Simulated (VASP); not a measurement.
Here is a VASP 6.6.1 calculation.

INCAR

```
  ALGO = Normal
  EDIFF = 1E-6
  ENCUT = 600
  GGA = PE
  GGA_COMPAT = F
  ISIF = 2
  ISMEAR = 0
  LASPH = T
  LCHARG = T
  LELF = T
  LMAXMIX = 6
  LREAL = F
  LVHAR = T
  LWAVE = F
  NBANDS = 22
  NELM = 200
  PREC = Accurate
  SIGMA = 0.15
```

KPOINTS

```
k-points
0
Gamma
  3 3 4
```

Contents of POSCAR:

```
Tm2SiO
1.0
    5.2084005820      0.0000000000      0.0000000000
   -2.6042002910      4.5106072171      0.0000000000
    0.0000000000      0.0000000000      3.4475623237
Tm Si O
2 1 1
Direct
    0.3333333333      0.6666666667      0.0000000000
    0.6666666667      0.3333333333      0.0000000000
    0.0000000000      0.0000000000      0.5000000000
    0.0000000000      0.0000000000      0.0000000000
```

Potentials or basis: VASP PAW PBE potentials, release 64 (Tm_3, Si, O), 4f in core.

The run is started by

```bash
$ cat potpaw_PBE.64/Tm_3/POTCAR potpaw_PBE.64/Si/POTCAR potpaw_PBE.64/O/POTCAR > POTCAR
$ mpirun -np 1 vasp_std > vasp.out
```

Q: Estimate the band gap on the k mesh.

A: Zero (bands 14 and 15 overlap by 1.33 eV).

Q: Estimate the pressure.

A: -0.1 GPa.

Stress tensor (GPa, compression positive):
```
-0.38  0.00  0.00
 0.00 -0.38  0.00
 0.00  0.00  0.40
```

Caveat: the k points lie up to 0.46 Å⁻¹ apart, too coarse for converged energies and pressures of a metal; spin-orbit coupling is left out, which moves the levels of the heavy elements; the 4f electrons are frozen in the core, so they carry no moment and show no levels; the run has no spin polarisation. Spin polarisation is off, so any magnetic state and its effect on volume and gap are missing.

The PBE single point behind this (4 atoms in its input) needed 26 s (wall time) on one MPI rank of AMD EPYC 7R43 (Zen 3). The host was shared with other jobs, which can slow a run.
